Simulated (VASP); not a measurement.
Wanted: the native input for a VASP 6.6.1 run.

| Property | Result |
| --- | --- |
| Task | single point |
| Functional | PBE |
| Potentials or basis | VASP PAW PBE potentials, release 64 (P) |
| Cutoff | 400 eV |
| k mesh | 12 × 12 × 1 |
| Occupations | fermi-dirac, width 0.03 eV |
| Spin | no spin polarisation |
| Dipole correction | yes |
| Further INCAR settings | ALGO = Normal; EDIFF = 1e-06; NBANDS = 12; NELMDL = -8 |

The structure of P lies in POSCAR:

```
P
1.0
    4.3148090022      0.0000000000      0.0000000000
   -2.1574045011      3.7367342084      0.0000000000
    0.0000000000      0.0000000000     16.0000000000
P
2
Direct
    0.3333333333      0.6666666667      0.5000000000
    0.6666666667      0.3333333333      0.5000000000
```

This cell differs from its parent crystal: plane stretched by 1.1.

These files were run (other wordings do the same):

INCAR

```
SYSTEM = P
PREC     = Accurate       ! precision mode
ENCUT    = 400            ! plane-wave cutoff, eV
EDIFF    = 1E-6           ! SCF threshold, eV
ISMEAR   = -1             ! smearing method
SIGMA    = 0.03           ! smearing width, eV
LREAL    = .FALSE.        ! projectors in reciprocal space
LASPH    = .TRUE.         ! aspherical terms in the spheres
NELM     = 120            ! most SCF steps
ALGO     = Normal         ! electronic algorithm
ISIF     = 2              ! what is computed and relaxed
LWAVE    = .FALSE.        ! write WAVECAR
LCHARG   = .FALSE.        ! write CHGCAR
LDIPOL   = .TRUE.       
IDIPOL   = 3            
DIPOL    = 0.5 0.5 0.500
GGA      = PE             ! functional
NBANDS   = 12             ! bands
GGA_COMPAT= .FALSE.      
NELMDL   = -8
```

KPOINTS

```
Automatic mesh
0
G
  12 12 1
  0 0 0
```

Potentials or basis: VASP PAW PBE potentials, release 64 (P).

Command:

```bash
$ cat potpaw_PBE.64/P/POTCAR > POTCAR
$ mpirun -np 1 vasp_std > vasp.out
```

It gave:

| Property | Result |
| --- | --- |
| Band gap on the k mesh | zero (bands 5 and 6 overlap by 0.19 eV) |

Caveat: the cell differs from its parent crystal (plane stretched by 1.1).

Wall time 50 s on 1 thread of Intel Xeon 8481C (shared host), peak memory 0.27 GiB.
